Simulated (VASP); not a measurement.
# Bi (R-3m) in VASP: notebook

Runs on Bi. Level: PBE. Tasks: single point, relaxation of cell and atoms.

All numbers are computed with VASP 6.6.1; they aren't measurements. Logs are shortened: lines on timing, memory, paths and dates and some standing lists are left out, and cuts for length are marked.

**1. The cell of the first run**

The typed cell holds 1 atom: a = 3.276 Å, b = 3.276 Å, c = 3.276 Å, α = 90.05°, β = 90.05°, γ = 90.05°.

**2. Single point, PBE**

File INCAR:

```
PREC = Accurate ; ENCUT = 520
EDIFF = 1E-7 ; ISMEAR = 0
SIGMA = 0.1 ; LREAL = F
LASPH = T ; NELM = 100
ALGO = Fast ; ISIF = 2
LWAVE = F ; LCHARG = F
GGA = PE ; NBANDS = 14
```

File KPOINTS:

```
Automatic mesh
0
Gamma
  18 18 18
```

File POSCAR:

```
Bi
1.0
    2.3175267359      1.3380246848      1.8897444918
   -2.3175267359      1.3380246848      1.8897444918
    0.0000000000     -2.6760493696      1.8897444919
Bi
1
Direct
    0.5000000000      0.5000000000      0.5000000000
```

Potentials or basis: VASP PAW PBE potentials, release 64 (Bi_d).

Run with:

```bash
> cat potpaw_PBE.64/Bi_d/POTCAR > POTCAR
> mpirun -np 1 vasp_std > vasp.out
```

OUTCAR:

```text
PREC = Accurate
   ENCUT = 520
   EDIFF = 1E-7
   ISMEAR = 0
   LREAL = F
   LASPH = T
   NELM = 100
   ISIF = 2
   GGA = PE

 ion  position               nearest neighbor table
   1  0.500  0.500  0.500-

  LATTYP: Found a trigonal (rhomboedric) cell.
 ALAT       =     3.2760302918
 COS(alpha) =    -0.0008838557

  Lattice vectors:

 A1 = (   2.3175267359,   1.3380246848,   1.8897444918)
 A2 = (  -2.3175267359,   1.3380246848,   1.8897444918)
 A3 = (   0.0000000000,  -2.6760493696,   1.8897444919)

Analysis of symmetry for initial positions (statically):
=====================================================================
 Subroutine PRICEL returns:
 Original cell was already a primitive cell.

 Routine SETGRP: Setting up the symmetry group for a
 trigonal (rhombohedral) supercell.

 Subroutine GETGRP returns: Found 12 space group operations
 (whereof 12 operations were pure point group operations)
 out of a pool of 12 trial point group operations.

The static configuration has the point symmetry D_3d.

Analysis of symmetry for dynamics (positions and initial velocities):
=====================================================================
 Subroutine PRICEL returns:
 Original cell was already a primitive cell.

 Routine SETGRP: Setting up the symmetry group for a
 trigonal (rhombohedral) supercell.

 Subroutine GETGRP returns: Found 12 space group operations
 (whereof 12 operations were pure point group operations)
 out of a pool of 12 trial point group operations.

The dynamic configuration has the point symmetry D_3d.

 Subroutine INISYM returns: Found 12 space group operations
 (whereof 12 operations are pure point group operations),
 and found     1 'primitive' translations

----------------------------------------------------------------------------------------

                                     Primitive cell

  volume of cell :      35.1595

  direct lattice vectors                    reciprocal lattice vectors
     2.317526736  1.338024685  1.889744492     0.215747241  0.124561728  0.176390689
    -2.317526736  1.338024685  1.889744492    -0.215747241  0.124561728  0.176390689
     0.000000000 -2.676049370  1.889744492     0.000000000 -0.249123456  0.176390689

  length of vectors
     3.276030292  3.276030292  3.276030292     0.305247721  0.305247721  0.305247721

  position of ions in fractional coordinates (direct lattice)
     0.500000000  0.500000000  0.500000000

  ion indices of the primitive-cell ions
   primitive index   ion index
                 1           1

----------------------------------------------------------------------------------------

 KPOINTS: Automatic mesh

Automatic generation of k-mesh.
 Grid dimensions read from file:
 generate k-points for:   18   18   18

 Generating k-lattice:

  Cartesian coordinates                     Fractional coordinates (reciprocal lattice)
     0.011985958  0.006920096  0.009799483     0.055555556  0.000000000  0.000000000
    -0.011985958  0.006920096  0.009799483     0.000000000  0.055555556  0.000000000
     0.000000000 -0.013840192  0.009799483     0.000000000  0.000000000  0.055555556

  Length of vectors
     0.016958207  0.016958207  0.016958207

  Shift w.r.t. Gamma in fractional coordinates (k-lattice)
     0.000000000  0.000000000  0.000000000

 Subroutine IBZKPT returns following result:
 ===========================================

 Found    580 irreducible k-points:

 Following reciprocal coordinates:
            Coordinates               Weight
  0.000000  0.000000  0.000000      1.000000
  0.055556  0.000000  0.000000      6.000000
  0.111111  0.000000  0.000000      6.000000
  0.166667  0.000000  0.000000      6.000000
  0.222222  0.000000  0.000000      6.000000
  0.277778  0.000000  0.000000      6.000000
[... 16 lines left out ...]
 -0.277778  0.055556 -0.000000     12.000000
 -0.222222  0.055556 -0.000000     12.000000
 [... further k-points ...]
   k-points           NKPTS =    580   k-points in BZ     NKDIM =    580   number of bands    NBANDS=     14
   number of dos      NEDOS =    301   number of ions     NIONS =      1
   total plane-waves  NPLWV =  13824
   dimension x,y,z NGX =    24 NGY =   24 NGZ =   24
   dimension x,y,z NGXF=    48 NGYF=   48 NGZF=   48
   ions per type =               1
   NGX,Y,Z   is equivalent  to a cutoff of  12.18, 12.18, 12.18 a.u.
   NGXF,Y,Z  is equivalent  to a cutoff of  24.36, 24.36, 24.36 a.u.
 SYSTEM =  unknown system
   PREC   = accura    normal or accurate (medium, high low for compatibility)
   ISTART =      0    job   : 0-new  1-cont  2-samecut
   ICHARG =      2    charge: 1-file 2-atom 10-const
   ISPIN  =      1    spin polarized calculation?
   LNONCOLLINEAR =      F non collinear calculations
   LSORBIT =      F    spin-orbit coupling
   LASPH  =      T    aspherical Exc in radial PAW
   ENCUT  =  520.0 eV  38.22 Ry    6.18 a.u.   6.09  6.09  6.09*2*pi/ulx,y,z
   NELM   =    100;   NELMIN=  2; NELMDL= -5     # of ELM steps
   EDIFF  = 0.1E-06   stopping-criterion for ELM
   LREAL  =      F    real-space projection
   EDIFFG = 0.1E-05   stopping-criterion for IOM
   NSW    =      0    number of steps for IOM
   IBRION =     -1    ionic relax: 0-MD 1-quasi-New 2-CG
   NFREE  =      0    steps in history (QN), initial steepest desc. (CG)
   ISIF   =      2    stress and relaxation
   ISYM   =      2    0-nonsym 1-usesym 2-fastsym
   POTIM  = 0.5000    time-step for ionic-motion
   TEBEG  =    0.0;   TEEND  =   0.0 temperature during run
   PSTRESS=    0.0 pullay stress
   NELECT =      15.0000    total number of electrons
   NUPDOWN=      -1.0000    fix difference up-down
   EMIN   =  10.00;   EMAX   =-10.00  energy-range for DOS
   EFERMI =   0.00;   METHOD = LEGACY
   ISMEAR =     0;   SIGMA  =   0.10  broadening in eV -4-tet -1-fermi 0-gaus
   EFERMI_NEDOS =   21; number of points for ismear=-14 and -15
   IALGO  =     68    algorithm
   IMIX   =      4    mixing-type and parameters
     AMIX     =   0.40;   BMIX     =  1.00
     AMIX_MAG =   1.60;   BMIX_MAG =  1.00
  volume/ion in A,a.u.               =      35.16       237.27
  Fermi-wavevector in a.u.,A,eV,Ry     =   1.232417  2.328930 20.665215  1.518850
  Thomas-Fermi vector in A             =   2.367187
   LORBIT       =      0    0 simple, 1 ext, 2 COOP (PROOUT), +10 PAW based schemes
   GGA     = PE    functional components
   LHFCALC =     F    Hartree Fock is set to
   AEXX    =    0.0000 exact exchange contribution
   IVDW    =     0    specifies the selected vdW correction
   LEPSILON=     F    determine dielectric tensor
   LRPA    =     F    only Hartree local field effects (RPA)
 non-spin polarized calculation
 RMM-DIIS sequential band-by-band and
 Gauss-broadening in eV      SIGMA  =   0.10
  energy-cutoff  :      520.00
  volume of cell :       35.16
 maximum number of plane-waves:       968
   NGX = 13   NGY = 13   NGZ = 13

 number of electron      14.9999991 magnetization

 Free energy of the ion-electron system (eV)
  ---------------------------------------------------
  ext. energy  EPLUGINS =         0.00000000
  ---------------------------------------------------
  free energy    TOTEN  =        -3.84711837 eV

  energy without entropy =       -3.84514590  energy(sigma->0) =       -3.84613213

 E-fermi :   6.3038     XC(G=0):  -9.5757

 val. band max:        6.2741111441   @ k =  -0.3889  -0.4444   0.3333
 cond. band min:       6.3498337256   @ k =   0.5000   0.3889   0.3333
 fundamental gap:      0.0757225815
 Fermi energy:         6.3038052579

 k-point     1 :       0.0000    0.0000    0.0000
  band No.  band energies     occupation
      1     -16.6000      2.00000
      2     -16.6000      2.00000
      3     -16.3016      2.00000
      4     -16.3016      2.00000
      5     -16.3016      2.00000
      6      -6.6424      2.00000
      7       9.4104      0.00000
      8       9.4159      0.00000
      9       9.4159      0.00000
     10      12.5235      0.00000
     11      14.0804      0.00000
     12      14.0804      0.00000
     13      23.1437      0.00000
     14      23.1611      0.00000

 k-point     2 :       0.0556    0.0000    0.0000
  band No.  band energies     occupation
      1     -16.5996      2.00000
      2     -16.5924      2.00000
      3     -16.3039      2.00000
      4     -16.3039      2.00000
      5     -16.3014      2.00000
      6      -6.6051      2.00000
      7       8.8442      0.00000
      8       9.4541      0.00000
      9       9.4577      0.00000
     10      12.7749      0.00000
     11      14.1107      0.00000
     12      14.5053      0.00000
     13      22.8388      0.00000
     14      23.0620      0.00000

 k-point     3 :       0.1111    0.0000    0.0000
  band No.  band energies     occupation
      1     -16.5985      2.00000
      2     -16.5706      2.00000
      3     -16.3107      2.00000
      4     -16.3107      2.00000
      5     -16.3009      2.00000
      6      -6.4944      2.00000
      7       7.6830      0.00000
      8       9.5773      0.00000
      9       9.5809      0.00000
     10      13.0745      0.00000
     11      14.2016      0.00000
     12      15.6867      0.00000
     13      22.1077      0.00000
     14      22.7667      0.00000
[... 324 lines left out ...]
 k-point    23 :      -0.2778    0.0556   -0.0000
  band No.  band energies     occupation
      1     -16.5870      2.00000
      2     -16.4497      2.00000
      3     -16.3496      2.00000
      4     -16.3466      2.00000
      5     -16.3003      2.00000
      6      -5.7390      2.00000
      7       4.0588      2.00000
      8       9.7830      0.00000
      9      10.3804      0.00000
     10      14.1869      0.00000
     11      15.1777      0.00000
     12      18.5406      0.00000
     13      19.5401      0.00000
     14      20.3094      0.00000

 k-point    24 :      -0.2222    0.0556   -0.0000
  band No.  band energies     occupation
      1     -16.5892      2.00000
      2     -16.4935      2.00000
      3     -16.3361      2.00000
      4     -16.3333      2.00000
      5     -16.3014      2.00000
      6      -6.0326      2.00000
      7       5.2045      2.00000
      8       9.4762      0.00000
      9      10.0785      0.00000
     10      13.8726      0.00000
     11      14.9236      0.00000
     12      18.8746      0.00000
     13      19.6246      0.00000
     14      20.6041      0.00000

 [... further k-points ...]

------------------------ aborting loop because EDIFF is reached ----------------------------------------

  FORCE on cell =-STRESS in cart. coord.  units (eV):
  Direction    XX          YY          ZZ          XY          YZ          ZX
  --------------------------------------------------------------------------------------
  -------------------------------------------------------------------------------------
  Total       -0.0157191     -0.0157191     -0.0095380     -0.0000000      0.0000000      0.0000000
  in kB       -0.7162980     -0.7162980     -0.4346361     -0.0000000      0.0000000      0.0000000
  external PRESSURE =      -0.6224107 kB  Pullay stress =       0.0000000 kB

 VOLUME and BASIS-vectors are now :
 -----------------------------------------------------------------------------
  energy-cutoff  :      520.00
  volume of cell :       35.16
      direct lattice vectors                 reciprocal lattice vectors
     2.317526736  1.338024685  1.889744492     0.215747241  0.124561728  0.176390689
    -2.317526736  1.338024685  1.889744492    -0.215747241  0.124561728  0.176390689
     0.000000000 -2.676049370  1.889744492     0.000000000 -0.249123456  0.176390689

 POSITION                                       TOTAL-FORCE (eV/Angst)
 -----------------------------------------------------------------------------------
      0.00000      0.00000      2.83462         0.000000     -0.000000     -0.000000
 -----------------------------------------------------------------------------------
    total drift:                                0.000000      0.000000     -0.000000

  FREE ENERGIE OF THE ION-ELECTRON SYSTEM (eV)
  ---------------------------------------------------
  free  energy   TOTEN  =        -3.8471183680 eV

  energy  without entropy=       -3.8451458979  energy(sigma->0) =       -3.84613213
```

It took 1.9 min on 1 thread of Intel Xeon Platinum 8259CL at 2.50GHz (Skylake/Cascade Lake), shared host; peak memory 0.34 GiB.

What came out:

```
Free energy            : -3.8471 eV
Pressure               : -0.1 GPa
Band gap on the k mesh : zero (an odd number of electrons rules out a gap without spin polarisation)
```

Caveat: spin-orbit coupling is left out, which moves the levels of the heavy elements.

**3. Relaxation of cell and atoms, PBE**

File INCAR:

```
SYSTEM = Bi
ALGO = Fast
EDIFF = 1E-6
EDIFFG = -0.01
ENCUT = 600
GGA = PE
IBRION = 2
ISIF = 3
ISMEAR = 0
LASPH = .True.
LCHARG = .False.
LREAL = .False.
LWAVE = .False.
NELM = 80
NSW = 100
PREC = Accurate
SIGMA = 0.1
```

File KPOINTS:

```
k-points
0
Gamma
  18 18 18
  0 0 0
```

File POSCAR:

```
Bi
1.0
    2.3049819196      1.3307819318      1.9104120025
   -2.3049819196      1.3307819318      1.9104120025
    0.0000000000     -2.6615638635      1.9104120025
Bi
1
Direct
    0.5000000000      0.5000000000      0.5000000000
```

Potentials or basis: VASP PAW PBE potentials, release 64 (Bi_d).

Run with:

```bash
> cat potpaw_PBE.64/Bi_d/POTCAR > POTCAR
> mpirun -np 1 vasp_std > vasp.out
```

OUTCAR:

```text
SYSTEM = Bi
   EDIFF = 1E-6
   EDIFFG = -0.01
   ENCUT = 600
   GGA = PE
   IBRION = 2
   ISIF = 3
   ISMEAR = 0
   LASPH = .True.
   LREAL = .False.
   NELM = 80
   NSW = 100
   PREC = Accurate

 ion  position               nearest neighbor table
   1  0.500  0.500  0.500-

  LATTYP: Found a trigonal (rhomboedric) cell.
 ALAT       =     3.2762167540
 COS(alpha) =     0.0100351194

  Lattice vectors:

 A1 = (   2.3049819196,   1.3307819318,   1.9104120025)
 A2 = (  -2.3049819196,   1.3307819318,   1.9104120025)
 A3 = (   0.0000000000,  -2.6615638635,   1.9104120025)

Analysis of symmetry for initial positions (statically):
=====================================================================
 Subroutine PRICEL returns:
 Original cell was already a primitive cell.

 Routine SETGRP: Setting up the symmetry group for a
 trigonal (rhombohedral) supercell.

 Subroutine GETGRP returns: Found 12 space group operations
 (whereof 12 operations were pure point group operations)
 out of a pool of 12 trial point group operations.

The static configuration has the point symmetry D_3d.

Analysis of symmetry for dynamics (positions and initial velocities):
=====================================================================
 Subroutine PRICEL returns:
[... 437 lines left out ...]

 number of electron      15.0000000 magnetization

 Free energy of the ion-electron system (eV)
  ---------------------------------------------------
  ext. energy  EPLUGINS =         0.00000000
  ---------------------------------------------------
  free energy    TOTEN  =        -3.84716117 eV

  energy without entropy =       -3.84519558  energy(sigma->0) =       -3.84617838

 E-fermi :   6.3174     XC(G=0):  -9.5810

 val. band max:        6.2846839352   @ k =   0.4444   0.3889   0.3333
 cond. band min:       6.3658687750   @ k =  -0.3889   0.5000   0.3333
 fundamental gap:      0.0811848398
 Fermi energy:         6.3173829177

 k-point     1 :       0.0000    0.0000    0.0000
  band No.  band energies     occupation
      1     -16.5881      2.00000
      2     -16.5881      2.00000
      3     -16.2885      2.00000
      4     -16.2885      2.00000
      5     -16.2885      2.00000
      6      -6.6366      2.00000
      7       9.4303      0.00000
      8       9.4303      0.00000
      9       9.4306      0.00000
     10      12.5429      0.00000
     11      14.0972      0.00000
[... 309 lines left out ...]
 k-point    24 :      -0.2222    0.0556    0.0000
  band No.  band energies     occupation
      1     -16.5773      2.00000
      2     -16.4812      2.00000
      3     -16.3232      2.00000
      4     -16.3203      2.00000
      5     -16.2882      2.00000
      6      -6.0256      2.00000
      7       5.2153      2.00000
      8       9.4901      0.00000
      9      10.0962      0.00000
     10      13.8927      0.00000
     11      14.9438      0.00000

 [... further k-points ...]

------------------------ aborting loop because EDIFF is reached ----------------------------------------

  FORCE on cell =-STRESS in cart. coord.  units (eV):
  Direction    XX          YY          ZZ          XY          YZ          ZX
  --------------------------------------------------------------------------------------
  -------------------------------------------------------------------------------------
  Total        0.0034139      0.0034139      0.0043957     -0.0000000      0.0000000      0.0000000
  in kB        0.1557492      0.1557492      0.2005445     -0.0000000      0.0000000      0.0000000
  external PRESSURE =       0.1706809 kB  Pullay stress =       0.0000000 kB
[... 16 lines left out ...]
  FREE ENERGIE OF THE ION-ELECTRON SYSTEM (eV)
  ---------------------------------------------------
  free  energy   TOTEN  =        -3.8471611675 eV

  energy  without entropy=       -3.8451955826  energy(sigma->0) =       -3.84617838

 reached required accuracy - stopping structural energy minimisation
```

Run time: 14 min. Hardware: 1 thread of Intel Xeon Platinum 8259CL at 2.50GHz (Skylake/Cascade Lake), shared host; peak memory 0.39 GiB.

Results:

| Quantity | Value |
| --- | --- |
| Free energy | -3.8472 eV |
| Relaxed volume | 35.12 Å³/atom |
| Relaxed cell | a = 3.275 Å, b = 3.275 Å, c = 3.275 Å, α = 90.00°, β = 90.00°, γ = 90.00° |
| Space group after relaxing (to 0.1 Å) | Pm-3m (No. 221) |
| Energy gained by relaxing | 0.3 meV/atom |
| Ionic steps | 9 |
| Pressure after relaxing | 0.0 GPa |
| Band gap on the k mesh | zero (an odd number of electrons rules out a gap without spin polarisation) |

Step by step:
| step | energy change (eV) | largest force (eV/Å) | pressure (GPa) | volume (Å³) |
| --- | --- | --- | --- | --- |
| 1 | 0.0000 | 0.0000 | -0.04 | 35.16 |
| 2 | -0.0001 | 0.0000 | -0.02 | 35.12 |
| 3 | -0.0002 | 0.0000 | 0.19 | 35.00 |
| 4 | -0.0002 | 0.0000 | 0.16 | 35.02 |
| 5 | -0.0003 | 0.0000 | 0.19 | 35.09 |
| 6 | -0.0002 | 0.0000 | -0.13 | 35.29 |
| 7 | -0.0003 | 0.0000 | -0.20 | 35.18 |
| 8 | -0.0003 | 0.0000 | -0.06 | 35.13 |
| 9 | -0.0003 | 0.0000 | 0.02 | 35.12 |

Final structure:
```cif
data_structure
_symmetry_space_group_name_H-M 'P 1'
_symmetry_Int_Tables_number 1
_cell_length_a 3.2747
_cell_length_b 3.2747
_cell_length_c 3.2747
_cell_angle_alpha 89.998
_cell_angle_beta 89.998
_cell_angle_gamma 89.998
_cell_volume 35.12
loop_
_atom_site_label
_atom_site_type_symbol
_atom_site_fract_x
_atom_site_fract_y
_atom_site_fract_z
_atom_site_occupancy
Bi1 Bi 0.50000 0.50000 0.50000 1
```

Levels at points of the mesh, in eV from the Fermi level:
| k point | band 4 | band 5 | band 6 | band 7 | band 8 | band 9 | band 10 | band 11 |
| --- | --- | --- | --- | --- | --- | --- | --- | --- |
| (0.00, 0.00, 0.00) | -22.61 | -22.61 | -12.95 | 3.11 | 3.11 | 3.11 | 6.23 | 7.78 |
| (0.50, 0.00, 0.00) | -22.65 | -22.60 | -11.15 | -4.81 | 4.92 | 4.92 | 9.67 | 9.77 |
| (0.50, 0.50, 0.00) | -22.67 | -22.49 | -9.36 | -3.00 | -3.00 | 2.81 | 6.79 | 11.92 |
| (0.50, 0.50, 0.50) | -22.49 | -22.49 | -7.54 | -1.30 | -1.30 | -1.30 | 5.40 | 5.40 |

Caveat: spin-orbit coupling is left out, which moves the levels of the heavy elements.

The gap in the log of VASP goes by the Fermi energy; the results here count the filled bands.